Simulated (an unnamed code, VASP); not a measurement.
## Two plane-wave programs on LuScN2

```xyz
4
Lattice="3.3050 0.0000 0.0000 0.0000 3.3050 0.0000 0.0000 0.0000 4.6646" Properties=species:S:1:pos:R:3 pbc="T T T"
Sc    0.0000    0.0000    0.0000
N     0.0000    0.0000    2.3323
N     1.6525    1.6525    0.0000
Lu    1.6525    1.6525    2.3323
```

Alike in both runs: task single point; functional r2SCAN; k mesh 6 × 6 × 4; occupations fermi-dirac, width 0.02 eV; no spin polarisation.

|  | VASP | unnamed code |
| --- | --- | --- |
| version | VASP 6.6.1 | unnamed code |
| potentials or method | VASP PAW PBE potentials, release 64 (Sc_sv, N, Lu) | plane waves, PAW |
| plane-wave cutoff (eV) | 520 | 500 |
| valence electrons in the cell | 46 | 46 |

```tsv
	VASP	unnamed code	unnamed code less VASP
pressure (GPa)	-3.9	-5.4	-1.51
```

VASP's potentials were made for PBE, not for r2SCAN. With one functional, cell and mesh, what is left measures potentials, basis and numerics.

Spin-orbit coupling is off throughout.

Cost of the runs:

- unnamed code: 4.6 s of wall time on 2 threads of an Arm Neoverse V1, started by `dft run input.yaml --threads 2 --pin off --max-ram 2764MiB --backend cpu --events-out ev --progress --plain --runs-dir out`.

Each run was timed once on a host shared with other jobs, which can slow it. A run may also have computed things that aren't shown. The unnamed code was a development build.
